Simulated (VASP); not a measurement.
A run of VASP 6.6.1 is set up as follows.

INCAR

```
ALGO = Normal
EDIFF = 1E-6
ENCUT = 520
GGA_COMPAT = F
ISIF = 2
ISMEAR = 0
LASPH = T
LCHARG = F
LREAL = F
LWAVE = F
NBANDS = 27
NELM = 120
PREC = Accurate
SIGMA = 0.15
```

File KPOINTS:

```
k-points
0
Gamma
  2 2 1
```

POSCAR

```
SrC2
1.0
    2.5173260000      1.4533790000      2.3066620000
   -2.5173260000      1.4533790000      2.3066620000
    0.0000000000     -5.8135140000      4.6133240000
Sr C
2 4
Direct
    0.0005347560     -0.0134622392     -0.0058889568
   -0.0001647986      0.0060362259      0.5129944486
    0.5568950150      0.6270281643      0.2831974063
    0.4353752326      0.4228214355      0.1752719638
    0.6174805673      0.5923797262      0.7764089918
    0.3875506297      0.4119443713      0.7132870490
```

Potentials or basis: VASP PAW LDA potentials, release 64 (Sr_sv, C).

Launch:

```console
$ cat potpaw_LDA.64/Sr_sv/POTCAR potpaw_LDA.64/C/POTCAR > POTCAR
$ mpirun -np 1 vasp_std > vasp.out
```

What does it give for the pressure?

-3.0 GPa.

Estimate the band gap on the k mesh.

1.52 eV (least direct gap 2.15 eV).

Estimate the largest force.

2.096 eV/Å.

Forces on the atoms (eV/Å):
```
Sr   0.011 -0.287  0.246
Sr   0.047  0.226 -0.333
C    0.279 -0.009 -1.798
C   -0.331 -0.282  2.050
C   -0.142 -0.072 -1.358
C    0.136  0.425  1.193
```

Caveat: the k points lie up to 0.85 Å⁻¹ apart; an odd mesh through Γ misses points on the zone boundary, where band edges can lie; forces of over 1 eV/Å act on the atoms, so gaps and moduli don't describe the material at rest.

Cost: the LDA single point behind this (6 atoms in its input) took 8.1 s of wall time on one MPI rank of Intel Xeon Platinum 8488C (Sapphire Rapids). The host was shared, so the time is rough.
